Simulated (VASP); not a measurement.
# MgGe3N (P3m1) in VASP: single point with r2SCAN

Aim: the single point of MgGe3N with r2SCAN.

All numbers are computed with VASP 6.6.1; they aren't measurements. Logs are shortened: lines on timing, memory, paths and dates and some standing lists are left out, and cuts for length are marked.

## Step 1: The cell of the first run

It takes space group P3m1 (No. 156, trigonal). The conventional cell has a = 3.578 Å, b = 3.578 Å, c = 8.429 Å, α = 90.00°, β = 90.00°, γ = 120.00°. Mg (site symmetry 3m) has 3 N at 2.14 Å and 1 Ge at 2.81 Å within 2.9 Å. Within 2.4 Å of Ge (site symmetry 3m) lie 1 N at 1.82 Å. Ge (site symmetry 3m) has 6 Ge at 2.58 to 2.68 Å within 3.4 Å. Ge (site symmetry 3m) has 3 Ge at 2.58 Å and 1 Mg at 2.81 Å within 3.4 Å. Within 2.4 Å of N (site symmetry 3m) lie 1 Ge at 1.82 Å and 3 Mg at 2.14 Å.

## Step 2: Single point, r2SCAN

File POSCAR:

```
MgGe3N
1.0
    3.5779160007      0.0000000000      0.0000000000
   -1.7889580004      3.0985661492      0.0000000000
    0.0000000000      0.0000000000      8.4291371705
Mg Ge N
1 3 1
Direct
    0.0000000000      0.0000000000      0.0266377619
    0.3333333333      0.6666666667      0.3084595680
    0.6666666667      0.3333333333      0.5102681955
    0.0000000000      0.0000000000      0.6927284646
    0.3333333333      0.6666666667      0.0929060101
```

File INCAR.step1:

```
SYSTEM = MgGe3N
ALGO     = Normal         ! electronic algorithm
EDIFF    = 1E-4           ! SCF threshold, eV
ENCUT    = 520            ! plane-wave cutoff, eV
GGA      = PE             ! functional
ISMEAR   = 0              ! smearing method
LASPH    = .True.         ! aspherical terms in the spheres
LCHARG   = .False.        ! write CHGCAR
LREAL    = .False.        ! projectors in reciprocal space
LWAVE    = .True.         ! write WAVECAR
NBANDS   = 32             ! bands
NELM     = 80             ! most SCF steps
PREC     = Accurate       ! precision mode
SIGMA    = 0.1            ! smearing width, eV
```

File INCAR.step2:

```
SYSTEM = MgGe3N
ALGO     = Normal         ! electronic algorithm
EDIFF    = 1E-6           ! SCF threshold, eV
ENCUT    = 520            ! plane-wave cutoff, eV
ISIF     = 2              ! what is computed and relaxed
ISMEAR   = 0              ! smearing method
ISTART   = 1            
LASPH    = .True.         ! aspherical terms in the spheres
LCHARG   = .True.         ! write CHGCAR
LELF     = .True.         ! ELF
LMIXTAU  = .True.       
LREAL    = .False.        ! projectors in reciprocal space
LVHAR    = .True.       
LWAVE    = .False.        ! write WAVECAR
METAGGA  = R2SCAN         ! meta-GGA
NBANDS   = 32             ! bands
NELM     = 80             ! most SCF steps
PREC     = Accurate       ! precision mode
SIGMA    = 0.1            ! smearing width, eV
```

File KPOINTS:

```
k-points
0
Gamma
  12 12 4
  0 0 0
```

Potentials or basis: VASP PAW PBE potentials, release 64 (Mg, Ge_d, N).

Command:

```console
cat potpaw_PBE.64/Mg/POTCAR potpaw_PBE.64/Ge_d/POTCAR potpaw_PBE.64/N/POTCAR > POTCAR
cp INCAR.step1 INCAR
mpirun -np 1 vasp_std > vasp.out
cp INCAR.step2 INCAR
mpirun -np 1 vasp_std > vasp.out
```

OUTCAR:

```text
SYSTEM = MgGe3N
   EDIFF = 1E-6
   ENCUT = 520
   ISIF = 2
   ISMEAR = 0
   ISTART = 1
   LASPH = .True.
   LREAL = .False.
   METAGGA = R2SCAN
   NELM = 80
   PREC = Accurate

 ion  position               nearest neighbor table
   1  0.000  0.000  0.027-   5 2.14   5 2.14   5 2.14   4 2.81   2 3.15   2 3.15   2 3.15
   2  0.333  0.667  0.308-   5 1.82   3 2.68   3 2.68   3 2.68   1 3.15   1 3.15   1 3.15
   3  0.667  0.333  0.510-   4 2.58   4 2.58   4 2.58   2 2.68   2 2.68   2 2.68
   4  0.000  0.000  0.693-   3 2.58   3 2.58   3 2.58   1 2.81
   5  0.333  0.667  0.093-   2 1.82   1 2.14   1 2.14   1 2.14

  LATTYP: Found a hexagonal cell.
 ALAT       =     3.5779160007
 C/A-ratio  =     2.3558790002

  Lattice vectors:

 A1 = (   3.5779160007,   0.0000000000,   0.0000000000)
 A2 = (  -1.7889580004,   3.0985661492,   0.0000000000)
 A3 = (   0.0000000000,   0.0000000000,   8.4291371705)

Analysis of symmetry for initial positions (statically):
=====================================================================
 Subroutine PRICEL returns:
 Original cell was already a primitive cell.

 Routine SETGRP: Setting up the symmetry group for a
 hexagonal supercell.

 Subroutine GETGRP returns: Found  6 space group operations
 (whereof  6 operations were pure point group operations)
 out of a pool of 24 trial point group operations.

The static configuration has the point symmetry C_3v.

Analysis of symmetry for dynamics (positions and initial velocities):
=====================================================================
 Subroutine PRICEL returns:
 Original cell was already a primitive cell.

 Routine SETGRP: Setting up the symmetry group for a
 hexagonal supercell.

 Subroutine GETGRP returns: Found  6 space group operations
 (whereof  6 operations were pure point group operations)
 out of a pool of 24 trial point group operations.

The dynamic configuration has the point symmetry C_3v.

 Subroutine INISYM returns: Found  6 space group operations
 (whereof  6 operations are pure point group operations),
 and found     1 'primitive' translations

----------------------------------------------------------------------------------------

                                     Primitive cell

[... 88 lines left out ...]
   ISTART =      1    job   : 0-new  1-cont  2-samecut
   ICHARG =      0    charge: 1-file 2-atom 10-const
   ISPIN  =      1    spin polarized calculation?
   LNONCOLLINEAR =      F non collinear calculations
   LSORBIT =      F    spin-orbit coupling
   LASPH  =      T    aspherical Exc in radial PAW
   ENCUT  =  520.0 eV  38.22 Ry    6.18 a.u.   6.65  6.65 15.67*2*pi/ulx,y,z
   NELM   =     80;   NELMIN=  2; NELMDL=  0     # of ELM steps
   EDIFF  = 0.1E-05   stopping-criterion for ELM
   LREAL  =      F    real-space projection
   EDIFFG = 0.1E-04   stopping-criterion for IOM
   NSW    =      0    number of steps for IOM
   IBRION =     -1    ionic relax: 0-MD 1-quasi-New 2-CG
   NFREE  =      0    steps in history (QN), initial steepest desc. (CG)
   ISIF   =      2    stress and relaxation
   ISYM   =      2    0-nonsym 1-usesym 2-fastsym
   POTIM  = 0.5000    time-step for ionic-motion
   TEBEG  =    0.0;   TEEND  =   0.0 temperature during run
   PSTRESS=    0.0 pullay stress
   NELECT =      49.0000    total number of electrons
   NUPDOWN=      -1.0000    fix difference up-down
   EMIN   =  10.00;   EMAX   =-10.00  energy-range for DOS
   EFERMI =   0.00;   METHOD = LEGACY
   ISMEAR =     0;   SIGMA  =   0.10  broadening in eV -4-tet -1-fermi 0-gaus
   EFERMI_NEDOS =   21; number of points for ismear=-14 and -15
   IALGO  =     38    algorithm
   IMIX   =      4    mixing-type and parameters
     AMIX     =   0.40;   BMIX     =  1.00
     AMIX_MAG =   1.60;   BMIX_MAG =  1.00
  volume/ion in A,a.u.               =      18.69       126.12
  Fermi-wavevector in a.u.,A,eV,Ry     =   1.320126  2.494677 23.711331  1.742734
  Thomas-Fermi vector in A             =   2.449975
   LORBIT       =      0    0 simple, 1 ext, 2 COOP (PROOUT), +10 PAW based schemes
   METAGGA = R2SCAN    functional components
   LHFCALC =     F    Hartree Fock is set to
   AEXX    =    0.0000 exact exchange contribution
   IVDW    =     0    specifies the selected vdW correction
   LEPSILON=     F    determine dielectric tensor
   LRPA    =     F    only Hartree local field effects (RPA)
 non-spin polarized calculation
 Gauss-broadening in eV      SIGMA  =   0.10
  energy-cutoff  :      520.00
  volume of cell :       93.45
 maximum number of plane-waves:      2551
 NGX is ok and might be reduce to    28

 number of electron      48.9999997 magnetization

 Free energy of the ion-electron system (eV)
  ---------------------------------------------------
  ext. energy  EPLUGINS =         0.00000000
  ---------------------------------------------------
  free energy    TOTEN  =       -55.04284861 eV

  energy without entropy =      -55.03446346  energy(sigma->0) =      -55.03865603

 E-fermi :   4.3371     XC(G=0): -10.7332

 val. band max:        4.3206443849   @ k =   0.2500   0.0000   0.2500
 cond. band min:       4.3394455394   @ k =  -0.1667   0.4167   0.2500
 fundamental gap:      0.0188011545
 Fermi energy:         4.3371166218

 k-point     1 :       0.0000    0.0000    0.0000
  band No.  band energies     occupation
      1     -21.1786      2.00000
      2     -21.1785      2.00000
      3     -21.1387      2.00000
      4     -21.0722      2.00000
      5     -21.0721      2.00000
      6     -20.8805      2.00000
[... 829 lines left out ...]
     31      10.6775      0.00000
     32      11.6403      0.00000

 [... further k-points ...]
[... 5 lines left out ...]
  --------------------------------------------------------------------------------------
  -------------------------------------------------------------------------------------
  Total       -0.9983865     -0.9983865     -2.4456169      0.0000000      0.0000000      0.0000000
  in kB      -17.1172996    -17.1172996    -41.9300104      0.0000000      0.0000000      0.0000000
  external PRESSURE =     -25.3882032 kB  Pullay stress =       0.0000000 kB

 VOLUME and BASIS-vectors are now :
 -----------------------------------------------------------------------------
  energy-cutoff  :      520.00
  volume of cell :       93.45
      direct lattice vectors                 reciprocal lattice vectors
     3.577916001  0.000000000  0.000000000     0.279492308  0.161364959  0.000000000
    -1.788958000  3.098566149  0.000000000     0.000000000  0.322729918  0.000000000
     0.000000000  0.000000000  8.429137171     0.000000000  0.000000000  0.118636105

 POSITION                                       TOTAL-FORCE (eV/Angst)
 -----------------------------------------------------------------------------------
      0.00000      0.00000      0.22453        -0.000000      0.000000      0.024438
     -0.00000      2.06571      2.60005         0.000000     -0.000000     -0.131438
      1.78896      1.03286      4.30112        -0.000000      0.000000      0.100802
      0.00000      0.00000      5.83910         0.000000     -0.000000     -0.341146
     -0.00000      2.06571      0.78312        -0.000000      0.000000      0.347344
 -----------------------------------------------------------------------------------
    total drift:                                0.000001      0.000000      0.015395

  FREE ENERGIE OF THE ION-ELECTRON SYSTEM (eV)
  ---------------------------------------------------
  free  energy   TOTEN  =       -55.0428486069 eV

  energy  without entropy=      -55.0344634590  energy(sigma->0) =      -55.03865603
```

OUTCAR.step1:

```text
SYSTEM = MgGe3N
   EDIFF = 1E-4
   ENCUT = 520
   GGA = PE
   ISMEAR = 0
[... 1074 lines left out ...]
     -0.00000      2.06571      2.60005         0.000000      0.000000     -0.050082
      1.78896      1.03286      4.30112         0.000000      0.000000     -0.003352
      0.00000      0.00000      5.83910         0.000000      0.000000      0.013351
     -0.00000      2.06571      0.78312        -0.000000      0.000000      0.038047
 -----------------------------------------------------------------------------------
    total drift:                                0.000000      0.000001      0.014184

  FREE ENERGIE OF THE ION-ELECTRON SYSTEM (eV)
  ---------------------------------------------------
  free  energy   TOTEN  =       -23.4938546102 eV

  energy  without entropy=      -23.4855558921  energy(sigma->0) =      -23.48970525
```

OSZICAR.step1:

```text
N       E                     dE             d eps       ncg     rms          rms(c)
DAV:   1     0.461718199834E+03    0.46172E+03   -0.23678E+04  5216   0.372E+03
DAV:   2     0.591852373717E+02   -0.40253E+03   -0.38310E+03  4424   0.849E+02
DAV:   3    -0.215037050297E+02   -0.80689E+02   -0.79251E+02  5264   0.207E+02
DAV:   4    -0.264855115868E+02   -0.49818E+01   -0.49654E+01  5128   0.601E+01
DAV:   5    -0.266052703827E+02   -0.11976E+00   -0.11974E+00  5184   0.102E+01    0.984E+00
DAV:   6    -0.236194671778E+02    0.29858E+01   -0.12403E+01  7416   0.246E+01    0.443E+00
DAV:   7    -0.235097768524E+02    0.10969E+00   -0.17415E+00  5096   0.994E+00    0.262E+00
DAV:   8    -0.235016447151E+02    0.81321E-02   -0.37122E-01  5600   0.519E+00    0.979E-01
DAV:   9    -0.234930502028E+02    0.85945E-02   -0.28811E-02  6848   0.245E+00    0.237E-01
DAV:  10    -0.234937347071E+02   -0.68450E-03   -0.92327E-03  5880   0.147E+00    0.145E-01
DAV:  11    -0.234938101883E+02   -0.75481E-04   -0.14591E-03  4712   0.456E-01    0.699E-02
DAV:  12    -0.234938546102E+02   -0.44422E-04   -0.62263E-04  5320   0.169E-01
   1 F= -.23493855E+02 E0= -.23489705E+02  d E =-.829872E-02
```

Run time: 26 min. Hardware: 1 thread of Oxide Virtual Turin-like, shared host; peak memory 0.32 GiB.

Results:

| Property | Result |
| --- | --- |
| Free energy | -55.0428 eV |
| Pressure | -2.5 GPa |
| Largest force | 0.347 eV/Å |
| Band gap on the k mesh | zero (an odd number of electrons rules out a gap without spin polarisation) |

Forces in eV/Å, atoms in the order of the input:
```
Mg   0.000  0.000  0.024
Ge   0.000  0.000 -0.131
Ge   0.000  0.000  0.101
Ge   0.000  0.000 -0.341
N    0.000  0.000  0.347
```

Stress tensor (GPa, compression positive):
```
-1.71  0.00  0.00
 0.00 -1.71  0.00
 0.00  0.00 -4.19
```

Caveat: the PAW data sets were made with another functional, which shifts forces and pressure a little; an odd number of electrons without spin polarisation forces a metal; a magnetic or distorted state may lie lower.
